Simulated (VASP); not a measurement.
# Al (I4/mmm) in VASP: further runs

Runs on Al. Level: PBEsol. Tasks: electric field gradients.

All numbers are computed with VASP 6.6.1; they aren't measurements. Logs are shortened: lines on timing, memory, paths and dates and some standing lists are left out, and cuts for length are marked.

## (1) The cell of the first run

It takes space group I4/mmm (No. 139, tetragonal). The conventional cell has a = 2.834 Å, b = 2.834 Å, c = 4.048 Å, α = 90.00°, β = 90.00°, γ = 90.00°. Al (site symmetry 4/mmm) has 12 Al at 2.83 to 2.85 Å within 3.7 Å.

## (2) Electric field gradients, PBEsol (equal xx and yy strain of -1 %)

The input, INCAR:

```
  PREC = Accurate
  ENCUT = 400
  EDIFF = 1E-8
  ISMEAR = -1
  SIGMA = 0.05
  LREAL = False
  LASPH = True
  NELM = 120
  ALGO = Normal
  ISIF = 2
  LWAVE = False
  LCHARG = False
  GGA = PS
  LEFG = True
  NBANDS = 8
  GGA_COMPAT = False
```

The input, KPOINTS:

```
Automatic mesh
0
Gamma
  14 14 14
```

The input, POSCAR:

```
Al
1.0
    0.0000000000      2.0037402000      2.0239800000
    2.0037402000      0.0000000000      2.0239800000
    2.0037402000      2.0037402000      0.0000000000
Al
1
Direct
    0.0000000000      0.0000000000      0.0000000000
```

Potentials or basis: VASP PAW PBE potentials, release 64 (Al).

The run is started by

```bash
cat potpaw_PBE.64/Al/POTCAR > POTCAR
mpirun -np 1 vasp_std > vasp.out
```

OUTCAR:

```text
PREC = Accurate
   ENCUT = 400
   EDIFF = 1E-8
   ISMEAR = -1
   LREAL = False
   LASPH = True
   NELM = 120
   ISIF = 2
   GGA = PS

 ion  position               nearest neighbor table
   1  0.000  0.000  0.000-

  LATTYP: Found a body centered tetragonal cell.
 ALAT       =     2.8337165663
 C/A-ratio  =     1.4284985479

  Lattice vectors:

 A1 = (  -2.0037402000,   0.0000000000,   2.0239800000)
 A2 = (   2.0037402000,   0.0000000000,   2.0239800000)
 A3 = (   0.0000000000,   2.0037402000,  -2.0239800000)

Analysis of symmetry for initial positions (statically):
=====================================================================
 Subroutine PRICEL returns:
 Original cell was already a primitive cell.

 Routine SETGRP: Setting up the symmetry group for a
 body centered tetragonal supercell.

 Subroutine GETGRP returns: Found 16 space group operations
 (whereof 16 operations were pure point group operations)
 out of a pool of 16 trial point group operations.

The static configuration has the point symmetry D_4h.

Analysis of symmetry for dynamics (positions and initial velocities):
=====================================================================
 Subroutine PRICEL returns:
 Original cell was already a primitive cell.

 Routine SETGRP: Setting up the symmetry group for a
 body centered tetragonal supercell.

 Subroutine GETGRP returns: Found 16 space group operations
 (whereof 16 operations were pure point group operations)
 out of a pool of 16 trial point group operations.

The dynamic configuration has the point symmetry D_4h.

 Subroutine INISYM returns: Found 16 space group operations
 (whereof 16 operations are pure point group operations),
 and found     1 'primitive' translations

----------------------------------------------------------------------------------------

                                     Primitive cell

  volume of cell :      16.2525

  direct lattice vectors                    reciprocal lattice vectors
     0.000000000  2.003740200  2.023980000    -0.249533348  0.249533348  0.247038014
     2.003740200  0.000000000  2.023980000     0.249533348 -0.249533348  0.247038014
     2.003740200  2.003740200  0.000000000     0.249533348  0.249533348 -0.247038014

  length of vectors
     2.848064225  2.848064225  2.833716566     0.430768573  0.430768573  0.430768573

  position of ions in fractional coordinates (direct lattice)
     0.000000000  0.000000000  0.000000000

  ion indices of the primitive-cell ions
   primitive index   ion index
                 1           1

----------------------------------------------------------------------------------------

 KPOINTS: Automatic mesh

Automatic generation of k-mesh.
 Grid dimensions read from file:
 generate k-points for:   14   14   14

 Generating k-lattice:

  Cartesian coordinates                     Fractional coordinates (reciprocal lattice)
    -0.017823811  0.017823811  0.017645572     0.071428571  0.000000000  0.000000000
     0.017823811 -0.017823811  0.017645572     0.000000000  0.071428571  0.000000000
     0.017823811  0.017823811 -0.017645572     0.000000000  0.000000000  0.071428571

  Length of vectors
     0.030769184  0.030769184  0.030769184

  Shift w.r.t. Gamma in fractional coordinates (k-lattice)
     0.000000000  0.000000000  0.000000000

 Subroutine IBZKPT returns following result:
 ===========================================

 Found    244 irreducible k-points:

 Following reciprocal coordinates:
            Coordinates               Weight
  0.000000  0.000000  0.000000      1.000000
  0.071429  0.000000  0.000000      8.000000
  0.142857  0.000000  0.000000      8.000000
  0.214286  0.000000  0.000000      8.000000
  0.285714  0.000000  0.000000      8.000000
  0.357143  0.000000  0.000000      8.000000
[... 16 lines left out ...]
  0.214286  0.142857  0.000000      8.000000
  0.285714  0.142857  0.000000      8.000000
 [... further k-points ...]
   k-points           NKPTS =    244   k-points in BZ     NKDIM =    244   number of bands    NBANDS=      8
   number of dos      NEDOS =    301   number of ions     NIONS =      1
   total plane-waves  NPLWV =   7200
   dimension x,y,z NGX =    20 NGY =   20 NGZ =   18
   dimension x,y,z NGXF=    40 NGYF=   40 NGZF=   36
   ions per type =               1
   NGX,Y,Z   is equivalent  to a cutoff of  11.67, 11.67, 10.56 a.u.
   NGXF,Y,Z  is equivalent  to a cutoff of  23.35, 23.35, 21.12 a.u.
 SYSTEM =  unknown system
   PREC   = accura    normal or accurate (medium, high low for compatibility)
   ISTART =      0    job   : 0-new  1-cont  2-samecut
   ICHARG =      2    charge: 1-file 2-atom 10-const
   ISPIN  =      1    spin polarized calculation?
   LNONCOLLINEAR =      F non collinear calculations
   LSORBIT =      F    spin-orbit coupling
   LASPH  =      T    aspherical Exc in radial PAW
   ENCUT  =  400.0 eV  29.40 Ry    5.42 a.u.   4.64  4.64  4.62*2*pi/ulx,y,z
   NELM   =    120;   NELMIN=  2; NELMDL= -5     # of ELM steps
   EDIFF  = 0.1E-07   stopping-criterion for ELM
   LREAL  =      F    real-space projection
   EDIFFG = 0.1E-06   stopping-criterion for IOM
   NSW    =      0    number of steps for IOM
   IBRION =     -1    ionic relax: 0-MD 1-quasi-New 2-CG
   NFREE  =      0    steps in history (QN), initial steepest desc. (CG)
   ISIF   =      2    stress and relaxation
   ISYM   =      2    0-nonsym 1-usesym 2-fastsym
   POTIM  = 0.5000    time-step for ionic-motion
   TEBEG  =    0.0;   TEEND  =   0.0 temperature during run
   PSTRESS=    0.0 pullay stress
   NELECT =       3.0000    total number of electrons
   NUPDOWN=      -1.0000    fix difference up-down
   EMIN   =  10.00;   EMAX   =-10.00  energy-range for DOS
   EFERMI =   0.00;   METHOD = LEGACY
   ISMEAR =    -1;   SIGMA  =   0.05  broadening in eV -4-tet -1-fermi 0-gaus
   EFERMI_NEDOS =   21; number of points for ismear=-14 and -15
   IALGO  =     38    algorithm
   IMIX   =      4    mixing-type and parameters
     AMIX     =   0.40;   BMIX     =  1.00
     AMIX_MAG =   1.60;   BMIX_MAG =  1.00
  volume/ion in A,a.u.               =      16.25       109.68
  Fermi-wavevector in a.u.,A,eV,Ry     =   0.932128  1.761467 11.821594  0.868863
  Thomas-Fermi vector in A             =   2.058693
   LORBIT       =      0    0 simple, 1 ext, 2 COOP (PROOUT), +10 PAW based schemes
   GGA     = PS    functional components
   LHFCALC =     F    Hartree Fock is set to
   AEXX    =    0.0000 exact exchange contribution
   IVDW    =     0    specifies the selected vdW correction
   LEPSILON=     F    determine dielectric tensor
   LRPA    =     F    only Hartree local field effects (RPA)
 non-spin polarized calculation
  energy-cutoff  :      400.00
  volume of cell :       16.25
 maximum number of plane-waves:       308
   NGX =  9   NGY =  9   NGZ =  9

 number of electron       3.0000000 magnetization

 Free energy of the ion-electron system (eV)
  ---------------------------------------------------
  ext. energy  EPLUGINS =         0.00000000
  ---------------------------------------------------
  free energy    TOTEN  =        -4.08611054 eV

  energy without entropy =       -4.08207840  energy(sigma->0) =       -4.08409447

 E-fermi :   8.0784     XC(G=0): -10.3123

 val. band max:        8.0706493727   @ k =  -0.3571   0.2143   0.4286
 cond. band min:       8.0823597569   @ k =  -0.3571  -0.0000   0.3571
 fundamental gap:      0.0117103842
 Fermi energy:         8.0783512297

 k-point     1 :       0.0000    0.0000    0.0000
  band No.  band energies     occupation
      1      -3.1265      2.00000
      2      20.7183      0.00000
      3      20.8287      0.00000
      4      20.8287      0.00000
      5      22.3825      0.00000
      6      22.3825      0.00000
      7      22.4147      0.00000
      8      24.7050      0.00000

 k-point     2 :       0.0714    0.0000    0.0000
  band No.  band energies     occupation
      1      -2.9865      2.00000
      2      18.6611      0.00000
      3      20.3126      0.00000
      4      20.3902      0.00000
      5      23.0091      0.00000
      6      23.0398      0.00000
      7      23.0656      0.00000
      8      26.1155      0.00000
[... 221 lines left out ...]
 k-point    23 :       0.2143    0.1429    0.0000
  band No.  band energies     occupation
      1      -1.8859      2.00000
      2      15.1661      0.00000
      3      17.1222      0.00000
      4      18.3105      0.00000
      5      19.8362      0.00000
      6      21.2414      0.00000
      7      26.9579      0.00000
      8      27.4100      0.00000

 k-point    24 :       0.2857    0.1429    0.0000
  band No.  band energies     occupation
      1      -1.1062      2.00000
      2      12.4639      0.00000
      3      16.7055      0.00000
      4      18.0939      0.00000
      5      18.4259      0.00000
      6      22.6181      0.00000
      7      26.5901      0.00000
      8      26.9178      0.00000

 [... further k-points ...]

------------------------ aborting loop because EDIFF is reached ----------------------------------------

  FORCE on cell =-STRESS in cart. coord.  units (eV):
  Direction    XX          YY          ZZ          XY          YZ          ZX
  --------------------------------------------------------------------------------------
  -------------------------------------------------------------------------------------
  Total       -0.0351101     -0.0351101     -0.0922501      0.0000000      0.0000000     -0.0000000
  in kB       -3.4611743     -3.4611743     -9.0940731      0.0000000      0.0000000     -0.0000000
  external PRESSURE =      -5.3388072 kB  Pullay stress =       0.0000000 kB

 VOLUME and BASIS-vectors are now :
 -----------------------------------------------------------------------------
  energy-cutoff  :      400.00
  volume of cell :       16.25
      direct lattice vectors                 reciprocal lattice vectors
     0.000000000  2.003740200  2.023980000    -0.249533348  0.249533348  0.247038014
     2.003740200  0.000000000  2.023980000     0.249533348 -0.249533348  0.247038014
     2.003740200  2.003740200  0.000000000     0.249533348  0.249533348 -0.247038014

 POSITION                                       TOTAL-FORCE (eV/Angst)
 -----------------------------------------------------------------------------------
      0.00000      0.00000      0.00000         0.000000     -0.000000      0.000000
 -----------------------------------------------------------------------------------
    total drift:                                0.000000     -0.000000     -0.000000

  FREE ENERGIE OF THE ION-ELECTRON SYSTEM (eV)
  ---------------------------------------------------
  free  energy   TOTEN  =        -4.0861105390 eV

  energy  without entropy=       -4.0820784037  energy(sigma->0) =       -4.08409447

 Electric field gradients (V/A^2)
---------------------------------------------------------------------
 ion       V_xx      V_yy      V_zz      V_xy      V_xz      V_yz
---------------------------------------------------------------------
   1      -0.216    -0.216     0.432    -0.000     0.000     0.000
---------------------------------------------------------------------

 Electric field gradients after diagonalization (V/A^2)
 (convention: |V_zz| > |V_xx| > |V_yy|)
----------------------------------------------------------------------
 ion       V_xx      V_yy      V_zz     asymmetry (V_yy - V_xx)/ V_zz
----------------------------------------------------------------------
   1      -0.216    -0.216     0.432       0.000
----------------------------------------------------------------------

           NMR quadrupolar parameters

 Cq : quadrupolar parameter    Cq=e*Q*V_zz/h
 eta: asymmetry parameters     (V_yy - V_xx)/ V_zz
 Q  : nuclear electric quadrupole moment in mb (millibarn)
----------------------------------------------------------------------
 ion       Cq(MHz)       eta       Q (mb)
----------------------------------------------------------------------
   1       0.001       0.000       1.000
----------------------------------------------------------------------
```

It took 18 s on 1 thread of Intel Xeon 8481C, shared host; peak memory 0.13 GiB.

Results:

| Item | Value |
| --- | --- |
| Free energy | -4.0861 eV |
| Pressure | -0.5 GPa |
| Band gap on the k mesh | zero (an odd number of electrons rules out a gap without spin polarisation) |
| Largest electric field gradient by atom | Al +0.4 V/Å² |

Electric field gradients, principal values (V/Å²):
```csv
atom,least,middle,greatest (by size)
1 Al,-0.216,-0.216,0.432
```

Caveat: the cell differs from its parent crystal (equal xx and yy strain of -1 %); without QUAD_EFG the Cq values of the log hold for a quadrupole moment of 1 mb, not for the nuclei; the PAW data sets were made with another functional, which shifts forces and pressure a little.

## (3) Electric field gradients, PBEsol (equal xx and yy strain of -1 %)

The input, INCAR:

```
SYSTEM = Al
PREC = Accurate
ENCUT = 400
EDIFF = 1E-8
ISMEAR = -1
SIGMA = 0.05
LREAL = .FALSE.
LASPH = .TRUE.
NELM = 120
ALGO = Normal
ISIF = 2
LWAVE = .FALSE.
LCHARG = .FALSE.
GGA = PS
LEFG = .TRUE.
NBANDS = 8
GGA_COMPAT = .FALSE.
```

The input, KPOINTS:

```
regular mesh
0
G
  14 14 14
  0 0 0
```

POSCAR is that of step 2.

Potentials or basis: VASP PAW PBE potentials, release 64 (Al).

The run is started by

```bash
cat potpaw_PBE.64/Al/POTCAR > POTCAR
mpirun -np 1 vasp_std > vasp.out
```

OUTCAR:

```text
SYSTEM = Al
   PREC = Accurate
   ENCUT = 400
   EDIFF = 1E-8
   ISMEAR = -1
   LREAL = .FALSE.
   LASPH = .TRUE.
   NELM = 120
   ISIF = 2
   GGA = PS

 ion  position               nearest neighbor table
   1  0.000  0.000  0.000-

  LATTYP: Found a body centered tetragonal cell.
 ALAT       =     2.8337165663
 C/A-ratio  =     1.4284985479

  Lattice vectors:

 A1 = (  -2.0037402000,   0.0000000000,   2.0239800000)
 A2 = (   2.0037402000,   0.0000000000,   2.0239800000)
 A3 = (   0.0000000000,   2.0037402000,  -2.0239800000)

Analysis of symmetry for initial positions (statically):
=====================================================================
 Subroutine PRICEL returns:
 Original cell was already a primitive cell.

 Routine SETGRP: Setting up the symmetry group for a
 body centered tetragonal supercell.

 Subroutine GETGRP returns: Found 16 space group operations
 (whereof 16 operations were pure point group operations)
 out of a pool of 16 trial point group operations.
[... 444 lines left out ...]
 -----------------------------------------------------------------------------
  energy-cutoff  :      400.00
  volume of cell :       16.25
      direct lattice vectors                 reciprocal lattice vectors
     0.000000000  2.003740200  2.023980000    -0.249533348  0.249533348  0.247038014
     2.003740200  0.000000000  2.023980000     0.249533348 -0.249533348  0.247038014
     2.003740200  2.003740200  0.000000000     0.249533348  0.249533348 -0.247038014

 POSITION                                       TOTAL-FORCE (eV/Angst)
 -----------------------------------------------------------------------------------
      0.00000      0.00000      0.00000         0.000000     -0.000000      0.000000
 -----------------------------------------------------------------------------------
    total drift:                                0.000000     -0.000000     -0.000000

  FREE ENERGIE OF THE ION-ELECTRON SYSTEM (eV)
  ---------------------------------------------------
  free  energy   TOTEN  =        -4.0861105390 eV

  energy  without entropy=       -4.0820784037  energy(sigma->0) =       -4.08409447

 Electric field gradients (V/A^2)
---------------------------------------------------------------------
 ion       V_xx      V_yy      V_zz      V_xy      V_xz      V_yz
---------------------------------------------------------------------
   1      -0.216    -0.216     0.432    -0.000     0.000     0.000
---------------------------------------------------------------------

 Electric field gradients after diagonalization (V/A^2)
 (convention: |V_zz| > |V_xx| > |V_yy|)
----------------------------------------------------------------------
 ion       V_xx      V_yy      V_zz     asymmetry (V_yy - V_xx)/ V_zz
----------------------------------------------------------------------
   1      -0.216    -0.216     0.432       0.000
----------------------------------------------------------------------

           NMR quadrupolar parameters

 Cq : quadrupolar parameter    Cq=e*Q*V_zz/h
 eta: asymmetry parameters     (V_yy - V_xx)/ V_zz
 Q  : nuclear electric quadrupole moment in mb (millibarn)
----------------------------------------------------------------------
 ion       Cq(MHz)       eta       Q (mb)
----------------------------------------------------------------------
   1       0.001       0.000       1.000
----------------------------------------------------------------------
```

OSZICAR:

```text
N       E                     dE             d eps       ncg     rms          rms(c)
DAV:   1    -0.308767471704E+01   -0.30877E+01   -0.72712E+02  4000   0.153E+02
DAV:   2    -0.411068192995E+01   -0.10230E+01   -0.99822E+00  5520   0.160E+01
DAV:   3    -0.411522111476E+01   -0.45392E-02   -0.45333E-02  4848   0.114E+00
DAV:   4    -0.411523107130E+01   -0.99565E-05   -0.99560E-05  6216   0.470E-02
DAV:   5    -0.411523109424E+01   -0.22946E-07   -0.23129E-07  4944   0.113E-03    0.143E+00
DAV:   6    -0.409785789173E+01    0.17373E-01   -0.21820E-03  5208   0.192E-01    0.810E-01
DAV:   7    -0.408612750751E+01    0.11730E-01   -0.59577E-03  5016   0.306E-01    0.171E-01
DAV:   8    -0.408611150145E+01    0.16006E-04   -0.20001E-05  5680   0.293E-02    0.105E-02
DAV:   9    -0.408611077458E+01    0.72687E-06   -0.36061E-07  5544   0.266E-03    0.712E-04
DAV:  10    -0.408611053878E+01    0.23580E-06   -0.36207E-09  5712   0.356E-04    0.331E-04
DAV:  11    -0.408611053896E+01   -0.17937E-09   -0.29642E-11  3808   0.335E-05
   1 F= -.40861105E+01 E0= -.40840945E+01  d E =-.403214E-02
```

It took 16 s on 1 thread of Intel Xeon (Emerald Rapids), shared host; peak memory 0.13 GiB.

Results:

* Free energy: -4.0861 eV
* Pressure: -0.5 GPa
* Band gap on the k mesh: zero (an odd number of electrons rules out a gap without spin polarisation)
* Largest electric field gradient by atom: Al +0.4 V/Å²

Electric field gradients, principal values (V/Å²):
| atom | least | middle | greatest (by size) |
| --- | --- | --- | --- |
| 1 Al | -0.216 | -0.216 | 0.432 |

Caveat: the cell differs from its parent crystal (equal xx and yy strain of -1 %); without QUAD_EFG the Cq values of the log hold for a quadrupole moment of 1 mb, not for the nuclei; the PAW data sets were made with another functional, which shifts forces and pressure a little.

(Part 1 of 2 ends here.)
